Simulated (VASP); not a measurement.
The system is BeS.

```
CELL_PARAMETERS angstrom
0.00000 2.33158 2.33158
2.33158 0.00000 2.33158
2.33158 2.33158 0.00000
ATOMIC_POSITIONS crystal
Be 0.00000 0.00000 0.00000
S 0.25000 0.25000 0.25000
```

This cell differs from its parent crystal: strain -4.2%.

Base run:

| Property | Result |
| --- | --- |
| Program | VASP 6.6.1 |
| Functional | r2SCAN |
| Potentials or basis | VASP PAW PBE potentials, release 64 (Be, S) |
| Cutoff | 520 eV |
| k mesh | 10 × 10 × 10 |
| Occupations | gaussian, width 0.01 eV |
| Spin | no spin polarisation |

Its results: band gap on the k mesh 3.27 eV (least direct gap 6.15 eV); pressure 16.3 GPa.

**Question.** The run is repeated on the same cell with these changes: functional from r2SCAN to PBE; occupations from gaussian, width 0.01 eV to fermi-dirac, width 0.02 eV. What comes out?

**Answer.** Band gap on the k mesh 2.81 eV (least direct gap 5.59 eV); pressure 16.0 GPa.

Caveats: the cell stands under pressure; the PAW data sets were made with another functional, which shifts forces and pressure a little (at least some runs).

A k mesh can miss the band edges.

Wall time of the runs with 2 atoms in the input: PBE single point, 21 s; r2SCAN single point, 87 s. They ran on one MPI rank of Intel Xeon Platinum 8488C (Sapphire Rapids). Launch command: `mpirun -np 1 vasp_std > vasp.out`. Each time covers all that its run computed. The hosts were shared, so the times are rough.
